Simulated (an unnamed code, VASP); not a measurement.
**Two plane-wave programs on AlCo**

```
Al Co
1.0
     0.00000   -2.82259    0.00000
     0.00000    0.00000   -2.82259
    14.46776    0.00000    0.00000
Al Co
3 3
Direct
  0.00000 0.00000 0.14631
  0.00000 0.00000 0.34141
  0.00000 0.00000 0.53650
  0.50000 0.50000 0.04876
  0.50000 0.50000 0.24386
  0.50000 0.50000 0.43895
```

Alike in both runs: task single point; functional PBEsol; k mesh 21 × 21 × 7; occupations gaussian, width 0.15 eV; no spin polarisation.

|  | VASP | unnamed code |
| --- | --- | --- |
| version | VASP 6.6.1 | unnamed code |
| potentials or method | VASP PAW PBE potentials, release 64 (Al, Co) | scalar-relativistic, plane waves, PAW |
| plane-wave cutoff (eV) | 520 | 420 |
| valence electrons in the cell | 36 | 60 |

The unnamed code gave:

| Quantity | Value |
| --- | --- |
| gap on the k mesh at the Fermi level (eV) | none |
| rms of the force components (eV/Å) | 0.322 |

Task: What did VASP give for the same quantities?

Result: gap on the k mesh at the Fermi level (eV): none; rms of the force components (eV/Å): 0.317.

VASP's potentials were made for PBE, not for PBEsol. Atom by atom the forces differ by 0.005 eV/Å (rms over components). A gap of «none» marks a metal or a gap that the smearing closes. With one functional, cell and mesh, what is left measures potentials, basis and numerics. VASP's potentials hold 36 valence electrons a cell and the unnamed code's 60, so a difference there can come from the potentials and not from the codes.

How long it took:

|  | VASP | unnamed code |
| --- | --- | --- |
| wall time | not given | 111 s |
| run on | 1 core | 2 threads |
| processor | Intel Xeon 6975P-C (Granite Rapids) | Arm Neoverse N1 |
| launch command | `mpirun -np 1 vasp_std > vasp.out` | `dft run input.yaml --threads 2 --pin off --max-ram 5120MiB --backend cpu --events-out ev --progress --plain --runs-dir out` |

Each run was timed once on a shared host, so it is rough. A run may also have computed things that aren't shown. The unnamed code was a development build. These times show the scale of the cost.
